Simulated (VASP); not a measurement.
# Re (Fm-3m) in VASP: single point with LDA

Aim: the single point of Re with LDA.

Everything below comes from runs of VASP 6.6.1. Logs are shortened: lines on timing, memory, paths and dates and some standing lists are left out, and cuts for length are marked.

**1. The cell of the first run**

It takes space group Fm-3m (No. 225, cubic). Conventional cell: a = 3.862 Å, b = 3.862 Å, c = 3.862 Å, α = 90.00°, β = 90.00°, γ = 90.00°. Within 3.6 Å of Re (site symmetry m-3m) lie 12 Re at 2.73 Å.

This isn't the form of Re at room conditions, which is hcp.

**2. Single point, LDA**

The input, INCAR:

```
SYSTEM = Re
ALGO = Normal ; EDIFF = 1E-6
ENCUT = 600 ; GGA = CA
GGA_COMPAT = .FALSE. ; ISIF = 2
ISMEAR = 0 ; LASPH = .TRUE.
LCHARG = .FALSE. ; LREAL = .FALSE.
LWAVE = .FALSE. ; NBANDS = 22
NELM = 120 ; PREC = Accurate
SIGMA = 0.05
```

The input, KPOINTS:

```
k-points
0
G
  5 5 5
  0 0 0
```

The input, POSCAR:

```
Re
1.0
    3.8619959130      0.0000000000      0.0000000000
    0.0000000000      3.8619959130      0.0000000000
    0.0000000000      0.0000000000      3.8619959130
Re
4
Direct
    0.0000000000      0.0000000000      0.0000000000
    0.0000000000      0.5000000000      0.5000000000
    0.5000000000      0.0000000000      0.5000000000
    0.5000000000      0.5000000000      0.0000000000
```

Potentials or basis: VASP PAW LDA potentials, release 64 (Re).

On the command line:

```bash
> cat potpaw_LDA.64/Re/POTCAR > POTCAR
> mpirun -np 1 vasp_std > vasp.out
```

OUTCAR:

```text
SYSTEM = Re
   EDIFF = 1E-6
   ENCUT = 600
   GGA = CA
   ISIF = 2
   ISMEAR = 0
   LASPH = .TRUE.
   LREAL = .FALSE.
   NELM = 120
   PREC = Accurate

 ion  position               nearest neighbor table
   1  0.000  0.000  0.000-   2 2.73   3 2.73   4 2.73   2 2.73   3 2.73   2 2.73   4 2.73   2 2.73
                             3 2.73   4 2.73   3 2.73   4 2.73
   2  0.000  0.500  0.500-   1 2.73   3 2.73   4 2.73   1 2.73   4 2.73   1 2.73   3 2.73   1 2.73
                             3 2.73   4 2.73   4 2.73   3 2.73
   3  0.500  0.000  0.500-   1 2.73   2 2.73   4 2.73   1 2.73   4 2.73   2 2.73   4 2.73   4 2.73
                             1 2.73   2 2.73   1 2.73   2 2.73
   4  0.500  0.500  0.000-   1 2.73   2 2.73   3 2.73   2 2.73   3 2.73   1 2.73   3 2.73   3 2.73
                             1 2.73   2 2.73   2 2.73   1 2.73

  LATTYP: Found a simple cubic cell.
 ALAT       =     3.8619959130

  Lattice vectors:

 A1 = (   3.8619959130,   0.0000000000,   0.0000000000)
 A2 = (   0.0000000000,   3.8619959130,   0.0000000000)
 A3 = (   0.0000000000,   0.0000000000,   3.8619959130)

Analysis of symmetry for initial positions (statically):
=====================================================================
 Subroutine PRICEL returns following result:

  LATTYP: Found a face centered cubic cell.
 ALAT       =     3.8619959130

  Lattice vectors:

 A1 = (   1.9309979565,  -1.9309979565,   0.0000000000)
 A2 = (   1.9309979565,   0.0000000000,   1.9309979565)
 A3 = (   0.0000000000,  -1.9309979565,   1.9309979565)

   4 primitive cells build up your supercell.

 Routine SETGRP: Setting up the symmetry group for a
 simple cubic supercell.

 Subroutine GETGRP returns: Found 48 space group operations
 (whereof 48 operations were pure point group operations)
 out of a pool of 48 trial point group operations.

The static configuration has the point symmetry O_h .

Analysis of symmetry for dynamics (positions and initial velocities):
=====================================================================
 Subroutine PRICEL returns following result:

  LATTYP: Found a face centered cubic cell.
 ALAT       =     3.8619959130

  Lattice vectors:

 A1 = (   1.9309979565,  -1.9309979565,   0.0000000000)
 A2 = (   1.9309979565,   0.0000000000,   1.9309979565)
 A3 = (   0.0000000000,  -1.9309979565,   1.9309979565)

   4 primitive cells build up your supercell.

 Routine SETGRP: Setting up the symmetry group for a
 simple cubic supercell.

 Subroutine GETGRP returns: Found 48 space group operations
 (whereof 48 operations were pure point group operations)
 out of a pool of 48 trial point group operations.

The dynamic configuration has the point symmetry O_h .

 Subroutine INISYM returns: Found 48 space group operations
 (whereof 48 operations are pure point group operations),
 and found     4 'primitive' translations

----------------------------------------------------------------------------------------

                                     Primitive cell

  volume of cell :      14.4004

  direct lattice vectors                    reciprocal lattice vectors
     1.930997956 -1.930997956  0.000000000     0.258933469 -0.258933469 -0.258933469
     1.930997956  0.000000000  1.930997956     0.258933469  0.258933469  0.258933469
     0.000000000 -1.930997956  1.930997957    -0.258933469 -0.258933469  0.258933469

  length of vectors
     2.730843499  2.730843499  2.730843499     0.448485925  0.448485925  0.448485925

  position of ions in fractional coordinates (direct lattice)
     0.000000000  0.000000000  0.000000000

  ion indices of the primitive-cell ions
   primitive index   ion index
                 1           1

----------------------------------------------------------------------------------------

 KPOINTS: k-points

Automatic generation of k-mesh.
 Grid dimensions read from file:
 generate k-points for:    5    5    5

 Generating k-lattice:

  Cartesian coordinates                     Fractional coordinates (reciprocal lattice)
     0.051786694  0.000000000  0.000000000     0.200000000  0.000000000  0.000000000
     0.000000000  0.051786694  0.000000000     0.000000000  0.200000000  0.000000000
     0.000000000  0.000000000  0.051786694     0.000000000  0.000000000  0.200000000

  Length of vectors
     0.051786694  0.051786694  0.051786694

  Shift w.r.t. Gamma in fractional coordinates (k-lattice)
     0.000000000  0.000000000  0.000000000

 Subroutine IBZKPT returns following result:
 ===========================================

 Found     10 irreducible k-points:

 Following reciprocal coordinates:
            Coordinates               Weight
  0.000000  0.000000  0.000000      1.000000
  0.200000  0.000000  0.000000      6.000000
  0.400000  0.000000  0.000000      6.000000
  0.200000  0.200000  0.000000     12.000000
  0.400000  0.200000  0.000000     24.000000
  0.400000  0.400000  0.000000     12.000000
  0.200000  0.200000  0.200000      8.000000
  0.400000  0.200000  0.200000     24.000000
  0.400000  0.400000  0.200000     24.000000
  0.400000  0.400000  0.400000      8.000000
   k-points           NKPTS =     10   k-points in BZ     NKDIM =     10   number of bands    NBANDS=     22
   number of dos      NEDOS =    301   number of ions     NIONS =      4
   total plane-waves  NPLWV =  32768
   dimension x,y,z NGX =    32 NGY =   32 NGZ =   32
   dimension x,y,z NGXF=    64 NGYF=   64 NGZF=   64
   ions per type =               4
   NGX,Y,Z   is equivalent  to a cutoff of  13.77, 13.77, 13.77 a.u.
   NGXF,Y,Z  is equivalent  to a cutoff of  27.55, 27.55, 27.55 a.u.
 SYSTEM =  Re
   PREC   = accura    normal or accurate (medium, high low for compatibility)
   ISTART =      0    job   : 0-new  1-cont  2-samecut
   ICHARG =      2    charge: 1-file 2-atom 10-const
   ISPIN  =      1    spin polarized calculation?
   LNONCOLLINEAR =      F non collinear calculations
   LSORBIT =      F    spin-orbit coupling
   LASPH  =      T    aspherical Exc in radial PAW
   ENCUT  =  600.0 eV  44.10 Ry    6.64 a.u.   7.71  7.71  7.71*2*pi/ulx,y,z
   NELM   =    120;   NELMIN=  2; NELMDL= -5     # of ELM steps
   EDIFF  = 0.1E-05   stopping-criterion for ELM
   LREAL  =      F    real-space projection
   EDIFFG = 0.1E-04   stopping-criterion for IOM
   NSW    =      0    number of steps for IOM
   IBRION =     -1    ionic relax: 0-MD 1-quasi-New 2-CG
   NFREE  =      0    steps in history (QN), initial steepest desc. (CG)
   ISIF   =      2    stress and relaxation
   ISYM   =      2    0-nonsym 1-usesym 2-fastsym
   POTIM  = 0.5000    time-step for ionic-motion
   TEBEG  =    0.0;   TEEND  =   0.0 temperature during run
   PSTRESS=    0.0 pullay stress
   NELECT =      28.0000    total number of electrons
   NUPDOWN=      -1.0000    fix difference up-down
   EMIN   =  10.00;   EMAX   =-10.00  energy-range for DOS
   EFERMI =   0.00;   METHOD = LEGACY
   ISMEAR =     0;   SIGMA  =   0.05  broadening in eV -4-tet -1-fermi 0-gaus
   EFERMI_NEDOS =   21; number of points for ismear=-14 and -15
   IALGO  =     38    algorithm
   IMIX   =      4    mixing-type and parameters
     AMIX     =   0.40;   BMIX     =  1.00
     AMIX_MAG =   1.60;   BMIX_MAG =  1.00
  volume/ion in A,a.u.               =      14.40        97.18
  Fermi-wavevector in a.u.,A,eV,Ry     =   1.287209  2.432472 22.543585  1.656907
  Thomas-Fermi vector in A             =   2.419237
   LORBIT       =      0    0 simple, 1 ext, 2 COOP (PROOUT), +10 PAW based schemes
   GGA     = CA    functional components
   LHFCALC =     F    Hartree Fock is set to
   AEXX    =    0.0000 exact exchange contribution
   IVDW    =     0    specifies the selected vdW correction
   LEPSILON=     F    determine dielectric tensor
   LRPA    =     F    only Hartree local field effects (RPA)
 non-spin polarized calculation
 Gauss-broadening in eV      SIGMA  =   0.05
  energy-cutoff  :      600.00
  volume of cell :       57.60
 maximum number of plane-waves:      1935
 NGX is ok and might be reduce to    32

 number of electron      27.9999997 magnetization

 Free energy of the ion-electron system (eV)
  ---------------------------------------------------
  ext. energy  EPLUGINS =         0.00000000
  ---------------------------------------------------
  free energy    TOTEN  =       -54.74137122 eV

  energy without entropy =      -54.73089696  energy(sigma->0) =      -54.73613409

 E-fermi :   8.4204     XC(G=0): -13.9601

 val. band max:        8.4182550712   @ k =   0.4000   0.4000   0.0000
 cond. band min:       8.4306966045   @ k =   0.4000   0.4000   0.0000
 fundamental gap:      0.0124415333
 Fermi energy:         8.4204492795

 k-point     1 :       0.0000    0.0000    0.0000
  band No.  band energies     occupation
      1      -1.8149      2.00000
      2       1.3604      2.00000
      3       1.3604      2.00000
      4       1.3604      2.00000
      5       2.2516      2.00000
      6       2.2516      2.00000
[... 14 lines left out ...]
     21      13.1260      0.00000
     22      13.1260      0.00000

 k-point     2 :       0.2000    0.0000    0.0000
  band No.  band energies     occupation
      1      -1.1862      2.00000
      2       1.6393      2.00000
      3       1.8687      2.00000
      4       1.8687      2.00000
      5       2.5447      2.00000
      6       2.7299      2.00000
[... 14 lines left out ...]
     21      13.1293      0.00000
     22      13.1295      0.00000

 k-point     3 :       0.4000    0.0000    0.0000
  band No.  band energies     occupation
      1       0.4413      2.00000
      2       1.8143      2.00000
      3       2.9883      2.00000
      4       2.9883      2.00000
      5       3.3817      2.00000
      6       4.1175      2.00000
[... 14 lines left out ...]
     21      13.1345      0.00000
     22      13.1345      0.00000

 k-point     4 :       0.2000    0.2000    0.0000
  band No.  band energies     occupation
      1      -0.6106      2.00000
      2       2.1684      2.00000
      3       2.1684      2.00000
      4       2.1862      2.00000
      5       2.9899      2.00000
      6       2.9899      2.00000
[... 14 lines left out ...]
     21      12.3592      0.00000
     22      14.1635      0.00000

 k-point     5 :       0.4000    0.2000    0.0000
  band No.  band energies     occupation
      1       0.9052      2.00000
      2       2.3270      2.00000
      3       3.1829      2.00000
      4       3.3955      2.00000
      5       3.7214      2.00000
      6       4.2620      2.00000
[... 14 lines left out ...]
     21      11.9602      0.00000
     22      12.3762      0.00000

 k-point     6 :       0.4000    0.4000    0.0000
  band No.  band energies     occupation
      1       2.0989      2.00000
      2       3.4850      2.00000
      3       3.4850      2.00000
      4       3.5826      2.00000
      5       4.6083      2.00000
      6       4.6083      2.00000
[... 14 lines left out ...]
     21      12.5532      0.00000
     22      14.2994      0.00000

 k-point     7 :       0.2000    0.2000    0.2000
  band No.  band energies     occupation
      1      -0.1386      2.00000
      2       2.4080      2.00000
      3       2.4080      2.00000
      4       2.4080      2.00000
      5       3.5299      2.00000
      6       3.5299      2.00000
[... 14 lines left out ...]
     21      12.6418      0.00000
     22      14.9644      0.00000

 k-point     8 :       0.4000    0.2000    0.2000
  band No.  band energies     occupation
      1       1.0997      2.00000
      2       2.3352      2.00000
      3       3.2307      2.00000
      4       3.2307      2.00000
      5       4.2415      2.00000
      6       4.2415      2.00000
[... 14 lines left out ...]
     21      11.9733      0.00000
     22      12.1333      0.00000

 k-point     9 :       0.4000    0.4000    0.2000
  band No.  band energies     occupation
      1       1.6658      2.00000
      2       2.5199      2.00000
      3       2.5199      2.00000
      4       2.8150      2.00000
      5       4.8161      2.00000
      6       5.1549      2.00000
[... 14 lines left out ...]
     21      12.1857      0.00000
     22      13.9584      0.00000

 k-point    10 :       0.4000    0.4000    0.4000
  band No.  band energies     occupation
      1       1.3736      2.00000
      2       1.7839      2.00000
      3       1.7839      2.00000
      4       1.7839      2.00000
      5       5.6802      2.00000
      6       5.6802      2.00000
[... 14 lines left out ...]
     21      12.3981      0.00000
     22      13.1818      0.00000

------------------------ aborting loop because EDIFF is reached ----------------------------------------

  FORCE on cell =-STRESS in cart. coord.  units (eV):
  Direction    XX          YY          ZZ          XY          YZ          ZX
  --------------------------------------------------------------------------------------
  -------------------------------------------------------------------------------------
  Total        0.5935900      0.5935900      0.5935900     -0.0000000     -0.0000000     -0.0000000
  in kB       16.5105558     16.5105558     16.5105558     -0.0000000     -0.0000000     -0.0000000
  external PRESSURE =      16.5105558 kB  Pullay stress =       0.0000000 kB

 VOLUME and BASIS-vectors are now :
 -----------------------------------------------------------------------------
  energy-cutoff  :      600.00
  volume of cell :       57.60
      direct lattice vectors                 reciprocal lattice vectors
     3.861995913  0.000000000  0.000000000     0.258933469  0.000000000  0.000000000
     0.000000000  3.861995913  0.000000000     0.000000000  0.258933469  0.000000000
     0.000000000  0.000000000  3.861995913     0.000000000  0.000000000  0.258933469

 POSITION                                       TOTAL-FORCE (eV/Angst)
 -----------------------------------------------------------------------------------
      0.00000      0.00000      0.00000         0.000000      0.000000      0.000000
      0.00000      1.93100      1.93100         0.000000     -0.000000      0.000000
      1.93100      0.00000      1.93100         0.000000     -0.000000      0.000000
      1.93100      1.93100      0.00000        -0.000000      0.000000     -0.000000
 -----------------------------------------------------------------------------------
    total drift:                                0.000000     -0.000000     -0.000000

  FREE ENERGIE OF THE ION-ELECTRON SYSTEM (eV)
  ---------------------------------------------------
  free  energy   TOTEN  =       -54.7413712182 eV

  energy  without entropy=      -54.7308969648  energy(sigma->0) =      -54.73613409
```

Wall time 7.6 s (1 thread of Intel Xeon (Emerald Rapids), shared host); peak memory 0.15 GiB.

What came out:

| Item | Value |
| --- | --- |
| Free energy | -54.7414 eV |
| Pressure | 1.7 GPa |
| Band gap on the k mesh | zero (bands 14 and 15 overlap by 3.95 eV) |

Caveat: spin-orbit coupling is left out, which moves the levels of the heavy elements.
